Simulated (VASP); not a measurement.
# Hf6NO16 (a cell with a defect) in VASP: further runs

The runs below take Hf6NO16 (a cell with a defect) through single point, with PBE.

Program: VASP 6.6.1. These are calculated values, not measurements. Logs are shortened: lines on timing, memory, paths and dates and some standing lists are left out, and cuts for length are marked.

### Step 1. The cell of the first run

The cell holds a defect, 23 atoms: a = 7.471 Å, b = 6.784 Å, c = 7.336 Å, α = 63.75°, β = 65.72°, γ = 61.72°.

### Step 2. Single point, PBE

File INCAR:

```
SYSTEM = Hf6NO16
  PREC = Accurate
  ENCUT = 520
  EDIFF = 1E-6
  ISMEAR = -1
  SIGMA = 0.01
  LREAL = .FALSE.
  LASPH = .TRUE.
  NELM = 120
  ALGO = Normal
  ISIF = 2
  LWAVE = .FALSE.
  LCHARG = .FALSE.
  GGA = PE
  NBANDS = 98
  NELECT = 164.0
  GGA_COMPAT = .FALSE.
```

File KPOINTS:

```
Automatic mesh
0
G
  1 1 1
  0 0 0
```

File POSCAR:

```
Hf6NO16
1.0
   -0.8929106187      5.2124939765      5.2775973300
    4.2687115496      0.0000000000      5.2725637241
    5.1616221682      5.2124939765     -0.0050336059
Hf N O
6 1 16
Direct
    0.4370640245      0.2393583571      0.0614945272
    0.9025880324      0.7786511107      0.5233238193
    0.0107972026      0.7560136908      0.9535584599
    0.0657864631      0.1802956309      0.4954725606
    0.5441845873      0.7261008796      0.9620697013
    0.9750869777      0.2093374679      0.0604555829
    0.4390105001      0.5141851644      0.4505577556
    0.0948190010      0.8262575256      0.6307309319
    0.6515381871      0.3371604401      0.0766773706
    0.0941320105      0.3975810260      0.1390916215
    0.6041354445      0.8864553230      0.6616181341
    0.3416432372      0.6199543009      0.9286751284
    0.8778833613      0.1391300023      0.3847233556
    0.3703125590      0.1097191710      0.3632641014
    0.8888401601      0.5689746873      0.8763675803
    0.3010208628      0.0129403030      0.0499407957
    0.8920235955      0.4881264169      0.5319647246
    0.0587162790      0.0908007510      0.8101194269
    0.5774310156      0.6004500892      0.3170196665
    0.2881256770      0.5503260468      0.3871257109
    0.6873075832      0.9622157067      0.9648545332
    0.4501474481      0.3991376145      0.6334464959
    0.9450080028      0.8643799381      0.2027044264
```

Potentials or basis: VASP PAW PBE potentials, release 64 (Hf_pv, N, O).

The run is started by

```bash
$ cat potpaw_PBE.64/Hf_pv/POTCAR potpaw_PBE.64/N/POTCAR potpaw_PBE.64/O/POTCAR > POTCAR
$ mpirun -np 1 vasp_gam > vasp.out
```

OUTCAR:

```text
SYSTEM = Hf6NO16
   PREC = Accurate
   ENCUT = 520
   EDIFF = 1E-6
   ISMEAR = -1
   LREAL = .FALSE.
   LASPH = .TRUE.
   NELM = 120
   ISIF = 2
   GGA = PE
   NELECT = 164.0

 ion  position               nearest neighbor table
   1  0.437  0.239  0.061-  14 1.93   9 2.06  21 2.07  12 2.17  10 2.19  16 2.25  22 2.81   4 3.26
                             5 3.46   3 3.48   5 3.52   6 3.56
   2  0.903  0.779  0.523-  11 1.95  17 1.98  23 2.08   8 2.09  13 2.14  15 2.32  20 2.54   5 3.23
                             4 3.38   6 3.40   3 3.49   4 3.72
   3  0.011  0.756  0.954-  23 2.06   8 2.07  10 2.12  21 2.13  12 2.15  18 2.18  15 2.22   4 3.34
                             6 3.37   1 3.48   2 3.49   6 3.55   5 3.56
   4  0.066  0.180  0.495-  17 1.94  14 1.98  13 2.05   8 2.09  18 2.10  10 2.34   1 3.26   3 3.34
                             2 3.38   6 3.43   2 3.72
   5  0.544  0.726  0.962-  11 1.94  16 2.07  12 2.09  15 2.20   9 2.21  21 2.32  19 2.44   2 3.23
                             1 3.46   6 3.49   1 3.52   3 3.56
   6  0.975  0.209  0.060-  18 2.07  13 2.08   9 2.12  15 2.12  16 2.14  23 2.18  10 2.21   3 3.37
                             2 3.40   4 3.43   5 3.49   3 3.55   1 3.56
   7  0.439  0.514  0.451-  22 1.23  19 1.27  20 1.27
   8  0.095  0.826  0.631-   3 2.07   4 2.09   2 2.09
   9  0.652  0.337  0.077-   1 2.06   6 2.12   5 2.21
  10  0.094  0.398  0.139-   3 2.12   1 2.19   6 2.21   4 2.34
  11  0.604  0.886  0.662-   5 1.94   2 1.95
  12  0.342  0.620  0.929-   5 2.09   3 2.15   1 2.17
  13  0.878  0.139  0.385-   4 2.05   6 2.08   2 2.14
  14  0.370  0.110  0.363-   1 1.93   4 1.98
  15  0.889  0.569  0.876-   6 2.12   5 2.20   3 2.22   2 2.32
  16  0.301  0.013  0.050-   5 2.07   6 2.14   1 2.25
  17  0.892  0.488  0.532-   4 1.94   2 1.98
  18  0.059  0.091  0.810-   6 2.07   4 2.10   3 2.18
  19  0.577  0.600  0.317-   7 1.27   5 2.44
  20  0.288  0.550  0.387-   7 1.27   2 2.54
  21  0.687  0.962  0.965-   1 2.07   3 2.13   5 2.32
  22  0.450  0.399  0.633-   7 1.23   1 2.81
  23  0.945  0.864  0.203-   3 2.06   2 2.08   6 2.18

  LATTYP: Found a base centered monoclinic cell.
 ALAT       =    10.3232492453
 B/A-ratio  =     1.0098552990
 C/A-ratio  =     0.6571515134
 COS(beta)  =    -0.6284796799

  Lattice vectors:

 A1 = (  -5.1616221683,   5.2124939765,   0.0050336059)
 A2 = (  -5.1616221682,  -5.2124939765,   0.0050336059)
 A3 = (   4.2687115496,   0.0000000000,   5.2725637241)

Analysis of symmetry for initial positions (statically):
=====================================================================
 Subroutine PRICEL returns:
 Original cell was already a primitive cell.

 Routine SETGRP: Setting up the symmetry group for a
 base centered monoclinic supercell.

 Subroutine GETGRP returns: Found  1 space group operations
 (whereof  1 operations were pure point group operations)
 out of a pool of  4 trial point group operations.

The static configuration has the point symmetry C_1 .

Analysis of symmetry for dynamics (positions and initial velocities):
=====================================================================
 Subroutine PRICEL returns:
 Original cell was already a primitive cell.

 Routine SETGRP: Setting up the symmetry group for a
 base centered monoclinic supercell.

 Subroutine GETGRP returns: Found  1 space group operations
 (whereof  1 operations were pure point group operations)
 out of a pool of  4 trial point group operations.

The dynamic configuration has the point symmetry C_1 .

 Subroutine INISYM returns: Found  1 space group operations
 (whereof  1 operations are pure point group operations),
 and found     1 'primitive' translations

----------------------------------------------------------------------------------------

                                     Primitive cell

  volume of cell :     283.9399

  direct lattice vectors                    reciprocal lattice vectors
    -0.892910619  5.212493977  5.277597330    -0.096792351  0.095923372  0.078363895
     4.268711550  0.000000000  5.272563724     0.096977163 -0.095923372  0.111147536
     5.161622168  5.212493977 -0.005033606     0.096792351  0.095923372 -0.078363895

  length of vectors
     7.471306205  6.783938865  7.335697799     0.157197178  0.175953511  0.157197178

  position of ions in fractional coordinates (direct lattice)
     0.437064025  0.239358357  0.061494527
     0.902588032  0.778651111  0.523323819
     0.010797203  0.756013691  0.953558460
     0.065786463  0.180295631  0.495472561
     0.544184587  0.726100880  0.962069701
     0.975086978  0.209337468  0.060455583
[... 15 lines left out ...]
     0.450147448  0.399137614  0.633446496
     0.945008003  0.864379938  0.202704426

  ion indices of the primitive-cell ions
   primitive index   ion index
                 1           1
                 2           2
                 3           3
                 4           4
                 5           5
                 6           6
[... 15 lines left out ...]
                22          22
                23          23

----------------------------------------------------------------------------------------

 KPOINTS: Automatic mesh

Automatic generation of k-mesh.
 Grid dimensions read from file:
 generate k-points for:    1    1    1

 Generating k-lattice:

  Cartesian coordinates                     Fractional coordinates (reciprocal lattice)
    -0.096792351  0.095923372  0.078363895     1.000000000  0.000000000  0.000000000
     0.096977163 -0.095923372  0.111147536    -0.000000000  1.000000000  0.000000000
     0.096792351  0.095923372 -0.078363895     0.000000000  0.000000000  1.000000000

  Length of vectors
     0.157197178  0.175953511  0.157197178

  Shift w.r.t. Gamma in fractional coordinates (k-lattice)
     0.000000000  0.000000000  0.000000000

 Subroutine IBZKPT returns following result:
 ===========================================

 Found      1 irreducible k-points:

 Following reciprocal coordinates:
            Coordinates               Weight
  0.000000  0.000000  0.000000      1.000000
   k-points           NKPTS =      1   k-points in BZ     NKDIM =      1   number of bands    NBANDS=     98
   number of dos      NEDOS =    301   number of ions     NIONS =     23
   total plane-waves  NPLWV = 156800
   dimension x,y,z NGX =    56 NGY =   50 NGZ =   56
   dimension x,y,z NGXF=   112 NGYF=  100 NGZF=  112
   ions per type =               6   1  16
   NGX,Y,Z   is equivalent  to a cutoff of  12.46, 12.25, 12.69 a.u.
   NGXF,Y,Z  is equivalent  to a cutoff of  24.92, 24.51, 25.38 a.u.
 SYSTEM =  Hf6NO16
   PREC   = accura    normal or accurate (medium, high low for compatibility)
   ISTART =      0    job   : 0-new  1-cont  2-samecut
   ICHARG =      2    charge: 1-file 2-atom 10-const
   ISPIN  =      1    spin polarized calculation?
   LNONCOLLINEAR =      F non collinear calculations
   LSORBIT =      F    spin-orbit coupling
   LASPH  =      T    aspherical Exc in radial PAW
   ENCUT  =  520.0 eV  38.22 Ry    6.18 a.u.  13.89 12.61 13.64*2*pi/ulx,y,z
   NELM   =    120;   NELMIN=  2; NELMDL= -5     # of ELM steps
   EDIFF  = 0.1E-05   stopping-criterion for ELM
   LREAL  =      F    real-space projection
   EDIFFG = 0.1E-04   stopping-criterion for IOM
   NSW    =      0    number of steps for IOM
   IBRION =     -1    ionic relax: 0-MD 1-quasi-New 2-CG
   NFREE  =      0    steps in history (QN), initial steepest desc. (CG)
   ISIF   =      2    stress and relaxation
   ISYM   =      2    0-nonsym 1-usesym 2-fastsym
   POTIM  = 0.5000    time-step for ionic-motion
   TEBEG  =    0.0;   TEEND  =   0.0 temperature during run
   PSTRESS=    0.0 pullay stress
   NELECT =     164.0000    total number of electrons
   NUPDOWN=      -1.0000    fix difference up-down
   EMIN   =  10.00;   EMAX   =-10.00  energy-range for DOS
   EFERMI =   0.00;   METHOD = LEGACY
   ISMEAR =    -1;   SIGMA  =   0.01  broadening in eV -4-tet -1-fermi 0-gaus
   EFERMI_NEDOS =   21; number of points for ismear=-14 and -15
   IALGO  =     38    algorithm
   IMIX   =      4    mixing-type and parameters
     AMIX     =   0.40;   BMIX     =  1.00
     AMIX_MAG =   1.60;   BMIX_MAG =  1.00
  volume/ion in A,a.u.               =      12.35        83.31
  Fermi-wavevector in a.u.,A,eV,Ry     =   1.363371  2.576397 25.290237  1.858780
  Thomas-Fermi vector in A             =   2.489780
   LORBIT       =      0    0 simple, 1 ext, 2 COOP (PROOUT), +10 PAW based schemes
   GGA     = PE    functional components
[... 5 lines left out ...]
 non-spin polarized calculation
  energy-cutoff  :      520.00
  volume of cell :      283.94
 maximum number of plane-waves:      3825
 NGX is ok and might be reduce to    54

 number of electron     164.0000001 magnetization

 Free energy of the ion-electron system (eV)
  ---------------------------------------------------
  ext. energy  EPLUGINS =         0.00000000
  ---------------------------------------------------
  free energy    TOTEN  =      -201.71449270 eV

  energy without entropy =     -201.71449270  energy(sigma->0) =     -201.71449270

 E-fermi :   2.2721     XC(G=0): -10.6443

 val. band max:        1.9417420598   @ k =   0.0000   0.0000   0.0000
 cond. band min:       4.5409413801   @ k =   0.0000   0.0000   0.0000
 fundamental gap:      2.5991993203
 Fermi energy:         2.2721379542

 k-point     1 :       0.0000    0.0000    0.0000
  band No.  band energies     occupation
      1     -27.8109      2.00000
      2     -27.7613      2.00000
      3     -27.7279      2.00000
      4     -27.7047      2.00000
      5     -27.6931      2.00000
      6     -27.5954      2.00000
[... 86 lines left out ...]
     93       7.9340      0.00000
     94       8.0729      0.00000
 [bands above 94 left out]

------------------------ aborting loop because EDIFF is reached ----------------------------------------

  FORCE on cell =-STRESS in cart. coord.  units (eV):
  Direction    XX          YY          ZZ          XY          YZ          ZX
  --------------------------------------------------------------------------------------
  -------------------------------------------------------------------------------------
  Total       23.2400133     28.1565661     27.8965272      1.6705293     -0.6796151     -2.1683804
  in kB      131.1355954    158.8780528    157.4107401      9.4262363     -3.8348397    -12.2354429
  external PRESSURE =     149.1414628 kB  Pullay stress =       0.0000000 kB

 VOLUME and BASIS-vectors are now :
 -----------------------------------------------------------------------------
  energy-cutoff  :      520.00
  volume of cell :      283.94
      direct lattice vectors                 reciprocal lattice vectors
    -0.892910619  5.212493977  5.277597330    -0.096792351  0.095923372  0.078363895
     4.268711550  0.000000000  5.272563724     0.096977163 -0.095923372  0.111147536
     5.161622168  5.212493977 -0.005033606     0.096792351  0.095923372 -0.078363895

 POSITION                                       TOTAL-FORCE (eV/Angst)
 -----------------------------------------------------------------------------------
      0.94890      2.59873      3.56837         0.240491     -0.069478     -0.137829
      5.21911      7.43256      8.86635         0.033135     -0.324777      0.246389
      8.13947      5.02670      4.03831        -0.216415     -0.031767      0.077323
      3.26833      2.92556      1.29532         0.142002     -0.328678     -0.100198
      7.57945      7.85134      6.69556        -0.209789     -0.060107      0.165815
      0.33498      5.39776      6.24956         0.275311      0.019039      0.055797
[... 15 lines left out ...]
      4.57147      5.64823      4.47699         0.178141      0.453588     -0.240015
      3.89226      5.98244      9.54385         0.093401      0.127515     -0.245457
 -----------------------------------------------------------------------------------
    total drift:                               -0.000409      0.000007     -0.000702

  FREE ENERGIE OF THE ION-ELECTRON SYSTEM (eV)
  ---------------------------------------------------
  free  energy   TOTEN  =      -201.7144926997 eV

  energy  without entropy=     -201.7144926997  energy(sigma->0) =     -201.71449270
```

It took 51 s on 1 thread of Intel Xeon 8481C, shared host; peak memory 0.39 GiB.

Results:

| Property | Result |
| --- | --- |
| Free energy | -201.7145 eV |
| Largest force | 0.593 eV/Å |

Forces on the atoms (eV/Å):
```
Hf   0.240 -0.069 -0.138
Hf   0.033 -0.325  0.246
Hf  -0.216 -0.032  0.077
Hf   0.142 -0.329 -0.100
Hf  -0.210 -0.060  0.166
Hf   0.275  0.019  0.056
N   -0.042 -0.141 -0.069
O    0.154 -0.005 -0.220
O   -0.169  0.063  0.059
O   -0.270  0.039  0.055
O    0.028  0.193 -0.006
O    0.130 -0.002 -0.096
O   -0.472  0.094  0.236
O   -0.046 -0.104 -0.037
O    0.289 -0.015 -0.237
O   -0.067  0.140 -0.152
O   -0.054  0.576  0.133
O    0.042 -0.133  0.035
O   -0.161 -0.124  0.429
O    0.081 -0.310 -0.112
O    0.020 -0.057  0.161
O    0.178  0.454 -0.240
O    0.093  0.128 -0.245
```

Levels at points of the mesh, in eV from the Fermi level:
| k point | band 79 | band 80 | band 81 | band 82 | band 83 | band 84 | band 85 | band 86 |
| --- | --- | --- | --- | --- | --- | --- | --- | --- |
| (0.00, 0.00, 0.00) | -0.89 | -0.67 | -0.56 | -0.33 | 2.27 | 4.50 | 4.57 | 4.74 |

Caveat: the k points lie up to 1.11 Å⁻¹ apart, too coarse for converged energies, forces and pressures; the cell carries a net charge on a neutralising background, which shifts energy and pressure; the cell is charged against a uniform background, so pressure and absolute levels hang on convention; the standard files for N, O and F lose accuracy on very short bonds; spin-orbit coupling is left out, which moves the levels of the heavy elements.

[end of part 1 of 2]
